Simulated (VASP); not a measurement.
Here is a VASP 6.6.1 calculation.

File INCAR:

```
SYSTEM = RbNaSn
  PREC = Accurate
  ENCUT = 400
  EDIFF = 1E-6
  ISMEAR = -1
  SIGMA = 0.1
  LREAL = .FALSE.
  LASPH = .TRUE.
  NELM = 120
  ALGO = Normal
  ISIF = 2
  LWAVE = .FALSE.
  LCHARG = .FALSE.
  GGA = PE
  NBANDS = 39
  GGA_COMPAT = .FALSE.
```

File KPOINTS:

```
Automatic mesh
0
G
  3 3 2
  0 0 0
```

Contents of POSCAR:

```
RbNaSn
1.0
    4.7609730000     -0.1022370000      0.0947500000
   -0.1022370000      4.8495090000      0.0781240000
    0.1525160000      0.1257540000      7.7884410000
Rb Na Sn
2 2 2
Direct
    0.9852209408      0.4769684107      0.6781289909
    0.5189981772      0.9835022230      0.3653715545
    0.0193127911      0.9819016034      0.9787825358
    0.5399573667      0.4892027124      0.9791311980
    0.0130734632      0.4892728174      0.2416754957
    0.5014958755      1.0024062915      0.8014941985
```

Potentials or basis: VASP PAW PBE potentials, release 64 (Rb_sv, Na_pv, Sn_d).

The run is started by

```bash
$ cat potpaw_PBE.64/Rb_sv/POTCAR potpaw_PBE.64/Na_pv/POTCAR potpaw_PBE.64/Sn_d/POTCAR > POTCAR
$ mpirun -np 1 vasp_std > vasp.out
```

**Question.** What does it give for the pressure?

**Answer.** 8.9 GPa.

**Question.** Estimate the band gap on the k mesh.

**Answer.** Zero (bands 30 and 31 overlap by 0.69 eV).

**Question.** Predict the largest force.

**Answer.** 1.309 eV/Å.

Forces on the atoms (eV/Å):
```
Rb   0.484  0.406 -0.583
Rb  -0.175 -0.061  0.052
Na  -0.635  0.070  1.143
Na  -0.213  0.119  0.931
Sn   0.282 -0.056 -0.558
Sn   0.258 -0.478 -0.985
```

Caveat: the k points lie up to 0.44 Å⁻¹ apart, too coarse for converged energies and pressures of a metal; spin-orbit coupling is left out, which moves the levels of the heavy elements; forces of over 1 eV/Å act on the atoms, so gaps and moduli don't describe the material at rest.

Run time: the PBE single point behind this (6 atoms in its input) took 45 s on one MPI rank of Intel Xeon 8481C. The host was shared with other jobs, which can slow a run.
